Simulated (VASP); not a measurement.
Input of a VASP 6.6.1 run:

File INCAR:

```
SYSTEM = Pt
PREC = Accurate
ENCUT = 400
EDIFF = 1E-6
ISMEAR = 0
SIGMA = 0.1
LREAL = .FALSE.
LASPH = .TRUE.
NELM = 120
ALGO = Normal
ISIF = 2
LWAVE = .FALSE.
LCHARG = .FALSE.
LDIPOL = .TRUE.
IDIPOL = 3
DIPOL = 0.5 0.5 0.500
GGA = PE
NBANDS = 11
GGA_COMPAT = .FALSE.
NELMDL = -8
```

Contents of KPOINTS:

```
regular mesh
0
G
  8 6 1
  0 0 0
```

The input POSCAR:

```
Pt
1.0
    2.1790610000      0.0000000000      0.0000000000
    0.0000000000      3.0759100000      0.0000000000
    0.0000000000      0.0000000000     14.0000000000
Pt
1
Direct
    0.0000000000      0.5000000000      0.5000000000
```

Potentials or basis: VASP PAW PBE potentials, release 64 (Pt).

Run with:

```sh
$ cat potpaw_PBE.64/Pt/POTCAR > POTCAR
$ mpirun -np 1 vasp_std > vasp.out
```

Task: Predict the band gap on the k mesh.

Result: Zero (bands 5 and 6 overlap by 3.25 eV).

Caveat: the k points lie up to 0.36 Å⁻¹ apart, too coarse for converged energies and pressures of a metal; spin-orbit coupling is left out, which moves the levels of the heavy elements.

Timing: the PBE single point behind this took 12 s of wall time on one MPI rank of Intel Xeon 8481C. The host was shared, so the time is rough.
